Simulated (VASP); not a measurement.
# Os in VASP: notebook

Os is run at these levels: PBEsol; tasks: single point.

All numbers are computed with VASP 6.6.1; they aren't measurements. Logs are shortened: lines on timing, memory, paths and dates and some standing lists are left out, and cuts for length are marked.

## (1) The cell of the first run

It takes space group I4/mmm (No. 139, tetragonal). Conventional cell: a = 2.696 Å, b = 2.696 Å, c = 3.890 Å, α = 90.00°, β = 90.00°, γ = 90.00°. Os (site symmetry 4/mmm) has 12 Os at 2.70 to 2.72 Å within 3.6 Å.

## (2) Single point, PBEsol (equal xx and yy strain of -2 %)

File INCAR:

```
SYSTEM = Os
ALGO = Normal ; EDIFF = 1E-6
ENCUT = 520 ; GGA = PS
ISIF = 2 ; ISMEAR = -1
LASPH = .True. ; LCHARG = .False.
LREAL = .False. ; LWAVE = .False.
NBANDS = 10 ; NELM = 80
PREC = Accurate ; SIGMA = 0.03
```

File KPOINTS:

```
k-points
0
Gamma
  14 14 14
  0 0 0
```

File POSCAR:

```
Os
1.0
    0.0000000000      1.9061000000      1.9450000000
    1.9061000000      0.0000000000      1.9450000000
    1.9061000000      1.9061000000      0.0000000000
Os
1
Direct
    0.0000000000      0.0000000000      0.0000000000
```

Potentials or basis: VASP PAW PBE potentials, release 64 (Os).

Command:

```sh
$ cat potpaw_PBE.64/Os/POTCAR > POTCAR
$ mpirun -np 1 vasp_std > vasp.out
```

OUTCAR:

```text
SYSTEM = Os
   EDIFF = 1E-6
   ENCUT = 520
   GGA = PS
   ISIF = 2
   ISMEAR = -1
   LASPH = .True.
   LREAL = .False.
   NELM = 80
   PREC = Accurate

 ion  position               nearest neighbor table
   1  0.000  0.000  0.000-

  LATTYP: Found a body centered tetragonal cell.
 ALAT       =     2.6956324712
 C/A-ratio  =     1.4430750636

  Lattice vectors:

 A1 = (  -1.9061000000,   0.0000000000,   1.9450000000)
 A2 = (   1.9061000000,   0.0000000000,   1.9450000000)
 A3 = (   0.0000000000,   1.9061000000,  -1.9450000000)

Analysis of symmetry for initial positions (statically):
=====================================================================
 Subroutine PRICEL returns:
 Original cell was already a primitive cell.

 Routine SETGRP: Setting up the symmetry group for a
 body centered tetragonal supercell.

 Subroutine GETGRP returns: Found 16 space group operations
 (whereof 16 operations were pure point group operations)
 out of a pool of 16 trial point group operations.

The static configuration has the point symmetry D_4h.

Analysis of symmetry for dynamics (positions and initial velocities):
=====================================================================
 Subroutine PRICEL returns:
 Original cell was already a primitive cell.

 Routine SETGRP: Setting up the symmetry group for a
 body centered tetragonal supercell.

 Subroutine GETGRP returns: Found 16 space group operations
 (whereof 16 operations were pure point group operations)
 out of a pool of 16 trial point group operations.

The dynamic configuration has the point symmetry D_4h.

 Subroutine INISYM returns: Found 16 space group operations
 (whereof 16 operations are pure point group operations),
 and found     1 'primitive' translations

----------------------------------------------------------------------------------------

                                     Primitive cell

  volume of cell :      14.1332

  direct lattice vectors                    reciprocal lattice vectors
     0.000000000  1.906100000  1.945000000    -0.262315723  0.262315723  0.257069409
     1.906100000  0.000000000  1.945000000     0.262315723 -0.262315723  0.257069409
     1.906100000  1.906100000  0.000000000     0.262315723  0.262315723 -0.257069409

  length of vectors
     2.723277843  2.723277843  2.695632471     0.451335527  0.451335527  0.451335527

[... 75 lines left out ...]
   LASPH  =      T    aspherical Exc in radial PAW
   ENCUT  =  520.0 eV  38.22 Ry    6.18 a.u.   5.06  5.06  5.01*2*pi/ulx,y,z
   NELM   =     80;   NELMIN=  2; NELMDL= -5     # of ELM steps
   EDIFF  = 0.1E-05   stopping-criterion for ELM
   LREAL  =      F    real-space projection
   EDIFFG = 0.1E-04   stopping-criterion for IOM
   NSW    =      0    number of steps for IOM
   IBRION =     -1    ionic relax: 0-MD 1-quasi-New 2-CG
   NFREE  =      0    steps in history (QN), initial steepest desc. (CG)
   ISIF   =      2    stress and relaxation
   ISYM   =      2    0-nonsym 1-usesym 2-fastsym
   POTIM  = 0.5000    time-step for ionic-motion
   TEBEG  =    0.0;   TEEND  =   0.0 temperature during run
   PSTRESS=    0.0 pullay stress
   NELECT =       8.0000    total number of electrons
   NUPDOWN=      -1.0000    fix difference up-down
   EMIN   =  10.00;   EMAX   =-10.00  energy-range for DOS
   EFERMI =   0.00;   METHOD = LEGACY
   ISMEAR =    -1;   SIGMA  =   0.03  broadening in eV -4-tet -1-fermi 0-gaus
   EFERMI_NEDOS =   21; number of points for ismear=-14 and -15
   IALGO  =     38    algorithm
   IMIX   =      4    mixing-type and parameters
     AMIX     =   0.40;   BMIX     =  1.00
     AMIX_MAG =   1.60;   BMIX_MAG =  1.00
  volume/ion in A,a.u.               =      14.13        95.38
  Fermi-wavevector in a.u.,A,eV,Ry     =   1.354226  2.559116 24.952109  1.833928
  Thomas-Fermi vector in A             =   2.481415
   LORBIT       =      0    0 simple, 1 ext, 2 COOP (PROOUT), +10 PAW based schemes
   GGA     = PS    functional components
   LHFCALC =     F    Hartree Fock is set to
   AEXX    =    0.0000 exact exchange contribution
   IVDW    =     0    specifies the selected vdW correction
   LEPSILON=     F    determine dielectric tensor
   LRPA    =     F    only Hartree local field effects (RPA)
 non-spin polarized calculation
  energy-cutoff  :      520.00
  volume of cell :       14.13
 maximum number of plane-waves:       389
   NGX = 11   NGY = 11   NGZ =  9

 number of electron       8.0000000 magnetization

 Free energy of the ion-electron system (eV)
  ---------------------------------------------------
  ext. energy  EPLUGINS =         0.00000000
  ---------------------------------------------------
  free energy    TOTEN  =       -12.08679175 eV

  energy without entropy =      -12.08264410  energy(sigma->0) =      -12.08471793

 E-fermi :   8.9827     XC(G=0): -14.0944

 val. band max:        8.9774451526   @ k =   0.2857   0.2857   0.0000
 cond. band min:       8.9838651847   @ k =   0.2857   0.0714   0.0000
 fundamental gap:      0.0064200320
 Fermi energy:         8.9826755646

 k-point     1 :       0.0000    0.0000    0.0000
  band No.  band energies     occupation
      1      -1.7511      2.00000
      2       5.8680      2.00000
      3       6.1614      2.00000
      4       6.1614      2.00000
      5       8.8857      1.92397
      6       9.2657      0.00016
      7      23.3208      0.00000
      8      28.5999      0.00000
      9      29.2799      0.00000
     10      29.2799      0.00000
[... 287 lines left out ...]
 k-point    24 :       0.2857    0.1429    0.0000
  band No.  band energies     occupation
      1       1.0523      2.00000
      2       4.4638      2.00000
      3       6.2828      2.00000
      4       7.4088      2.00000
      5       8.7438      1.99930
      6      10.2009      0.00000
      7      24.6148      0.00000
      8      27.5288      0.00000
      9      30.0060      0.00000
     10      30.4873      0.00000

 [... further k-points ...]
[... 5 lines left out ...]
  --------------------------------------------------------------------------------------
  -------------------------------------------------------------------------------------
  Total       -0.2621253     -0.2621253     -0.7813411      0.0000000      0.0000000     -0.0000000
  in kB      -29.7151973    -29.7151973    -88.5748226      0.0000000      0.0000000     -0.0000000
  external PRESSURE =     -49.3350724 kB  Pullay stress =       0.0000000 kB

 VOLUME and BASIS-vectors are now :
 -----------------------------------------------------------------------------
  energy-cutoff  :      520.00
  volume of cell :       14.13
      direct lattice vectors                 reciprocal lattice vectors
     0.000000000  1.906100000  1.945000000    -0.262315723  0.262315723  0.257069409
     1.906100000  0.000000000  1.945000000     0.262315723 -0.262315723  0.257069409
     1.906100000  1.906100000  0.000000000     0.262315723  0.262315723 -0.257069409

 POSITION                                       TOTAL-FORCE (eV/Angst)
 -----------------------------------------------------------------------------------
      0.00000      0.00000      0.00000         0.000000     -0.000000      0.000000
 -----------------------------------------------------------------------------------
    total drift:                                0.000000      0.000000     -0.000000

  FREE ENERGIE OF THE ION-ELECTRON SYSTEM (eV)
  ---------------------------------------------------
  free  energy   TOTEN  =       -12.0867917471 eV

  energy  without entropy=      -12.0826441029  energy(sigma->0) =      -12.08471793
```

It took 18 s on 1 thread of Intel Xeon 8481C, shared host; peak memory 0.16 GiB.

Results:

- Free energy: -12.0868 eV
- Pressure: -4.9 GPa
- Band gap on the k mesh: zero (bands 4 and 5 overlap by 3.77 eV)

Levels at points of the mesh, in eV from the Fermi level:
| k point | band 1 | band 2 | band 3 | band 4 | band 5 | band 6 | band 7 | band 8 |
| --- | --- | --- | --- | --- | --- | --- | --- | --- |
| (0.00, 0.00, 0.00) | -10.73 | -3.11 | -2.82 | -2.82 | -0.10 | 0.28 | 14.34 | 19.62 |
| (0.50, 0.00, 0.00) | -7.59 | -3.23 | -2.93 | -0.20 | 2.40 | 2.57 | 8.92 | 13.84 |
| (0.50, 0.50, 0.00) | -7.49 | -6.74 | 2.08 | 2.46 | 3.15 | 3.15 | 11.79 | 12.49 |
| (0.50, 0.00, 0.50) | -7.47 | -6.77 | 2.43 | 2.51 | 3.02 | 3.32 | 11.99 | 12.27 |

Caveat: the cell differs from its parent crystal (equal xx and yy strain of -2 %); the stress differs along the axes, from -9 to -3 GPa; the PAW data sets were made with another functional, which shifts forces and pressure a little; spin-orbit coupling is left out, which moves the levels of the heavy elements.

## (3) Single point, PBEsol (equal xy, yz and zx shear strains of +2 %)

File INCAR:

```
  ALGO = Normal
  EDIFF = 1E-7
  ENCUT = 520
  GGA = PS
  ISIF = 2
  ISMEAR = -1
  LASPH = True
  LCHARG = False
  LREAL = False
  LWAVE = False
  NBANDS = 10
  NELM = 80
  PREC = Accurate
  SIGMA = 0.03
```

File KPOINTS:

```
k-points
0
Gamma
  14 14 14
```

File POSCAR:

```
Os
1.0
    0.0389000000      1.9644500000      1.9644500000
    1.9644500000      0.0389000000      1.9644500000
    1.9644500000      1.9644500000      0.0389000000
Os
1
Direct
    0.0000000000      0.0000000000      0.0000000000
```

Potentials or basis: VASP PAW PBE potentials, release 64 (Os).

Command:

```sh
$ cat potpaw_PBE.64/Os/POTCAR > POTCAR
$ mpirun -np 1 vasp_std > vasp.out
```

OUTCAR:

```text
EDIFF = 1E-7
   ENCUT = 520
   GGA = PS
   ISIF = 2
   ISMEAR = -1
   LASPH = True
   LREAL = False
   NELM = 80
   PREC = Accurate

 ion  position               nearest neighbor table
   1  0.000  0.000  0.000-

  LATTYP: Found a trigonal (rhomboedric) cell.
 ALAT       =     2.7784241604
 COS(alpha) =     0.5197000882

  Lattice vectors:

 A1 = (   0.0389000000,   1.9644500000,   1.9644500000)
 A2 = (   1.9644500000,   0.0389000000,   1.9644500000)
 A3 = (   1.9644500000,   1.9644500000,   0.0389000000)

[... 481 lines left out ...]
      2       4.1875      2.00000
      3       5.9974      2.00000
      4       6.7147      2.00000
      5       8.2094      1.99692
      6       9.4401      0.00000
      7      23.7535      0.00000
      8      26.7305      0.00000
      9      28.4186      0.00000
     10      29.7580      0.00000

 [... further k-points ...]
[... 5 lines left out ...]
  --------------------------------------------------------------------------------------
  -------------------------------------------------------------------------------------
  Total       -1.7901043     -1.7901043     -1.7901043     -0.4613319     -0.4613319     -0.4613319
  in kB     -194.9528348   -194.9528348   -194.9528348    -50.2417447    -50.2417447    -50.2417447
  external PRESSURE =    -194.9528348 kB  Pullay stress =       0.0000000 kB

 VOLUME and BASIS-vectors are now :
 -----------------------------------------------------------------------------
  energy-cutoff  :      520.00
  volume of cell :       14.71
      direct lattice vectors                 reciprocal lattice vectors
     0.038900000  1.964450000  1.964450000    -0.262211815  0.257120324  0.257120324
     1.964450000  0.038900000  1.964450000     0.257120324 -0.262211815  0.257120324
     1.964450000  1.964450000  0.038900000     0.257120324  0.257120324 -0.262211815

 POSITION                                       TOTAL-FORCE (eV/Angst)
 -----------------------------------------------------------------------------------
      0.00000      0.00000      0.00000        -0.000000      0.000000     -0.000000
 -----------------------------------------------------------------------------------
    total drift:                               -0.000000      0.000000      0.000000

  FREE ENERGIE OF THE ION-ELECTRON SYSTEM (eV)
  ---------------------------------------------------
  free  energy   TOTEN  =       -12.0311327503 eV

  energy  without entropy=      -12.0272015861  energy(sigma->0) =      -12.02916717
```

It took 28 s on 1 thread of Intel Xeon 8481C, shared host; peak memory 0.18 GiB.

Results:

| Item | Value |
| --- | --- |
| Free energy | -12.0311 eV |
| Pressure | -19.5 GPa |
| Band gap on the k mesh | zero (bands 4 and 5 overlap by 3.48 eV) |

Caveat: the cell differs from its parent crystal (equal xy, yz and zx shear strains of +2 %); the cell stands under tension; the PAW data sets were made with another functional, which shifts forces and pressure a little; spin-orbit coupling is left out, which moves the levels of the heavy elements.
